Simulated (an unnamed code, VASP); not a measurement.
# Co3Ge: VASP beside the unnamed code

```
CELL_PARAMETERS angstrom
5.04781 0.00000 0.00000
-2.52390 4.37153 0.00000
0.00000 0.00000 4.12301
ATOMIC_POSITIONS crystal
Co 0.83900 0.67800 0.25000
Co 0.16100 0.83900 0.75000
Co 0.32200 0.16100 0.25000
Co 0.16100 0.32200 0.75000
Co 0.83900 0.16100 0.25000
Co 0.67800 0.83900 0.75000
Ge 0.33333 0.66667 0.25000
Ge 0.66667 0.33333 0.75000
```

Alike in both runs: task single point; functional PBE; k mesh 6 × 6 × 4; occupations gaussian, width 0.1 eV; collinear spin.

|  | VASP | unnamed code |
| --- | --- | --- |
| version | VASP 6.6.1 | unnamed code |
| potentials or method | VASP PAW PBE potentials, release 64 (Co, Ge_d) | scalar-relativistic, plane waves, PAW |
| plane-wave cutoff (eV) | 600 | 420 |
| valence electrons in the cell | 82 | 130 |

The unnamed code gave:

| Quantity | Value |
| --- | --- |
| gap on the k mesh at the Fermi level (eV) | none |
| pressure (GPa) | 0.8 |
| traceless stress, the component that is largest in VASP (GPa) | -2.05 |
| rms of the force components (eV/Å) | 0.365 |
| net moment per atom (μB) | 0.81 |
| size of the moment on the site where the two differ most (μB) | 1.13 |

Which values does VASP return?

gap on the k mesh at the Fermi level (eV): none; pressure (GPa): 0.5; traceless stress, the component that is largest in VASP (GPa): -2.11; rms of the force components (eV/Å): 0.348; net moment per atom (μB): 0.80; size of the moment on the site where the two differ most (μB): 1.11.

Site moments also hang on the region over which each program counts them. Atom by atom the forces differ by 0.017 eV/Å (rms over components). A gap of «none» marks a metal or a gap that the smearing closes. With one functional, cell and mesh, what is left measures potentials, basis and numerics. VASP's potentials hold 82 valence electrons a cell and the unnamed code's 130, so a difference there can come from the potentials and not from the codes.

The k mesh is coarse, so the values compare programs but aren't converged.

How long it took:

- unnamed code: 8.8 s of wall time on 2 threads of an Intel Xeon 6975P-C (Granite Rapids), started by `dft run input.yaml --threads 2 --pin off --max-ram 5120MiB --backend cpu --events-out ev --progress --plain --runs-dir out`.

Each time is that of a single run on a shared host, so it is rough. A run may also have computed things that aren't shown. The unnamed code was a development build.
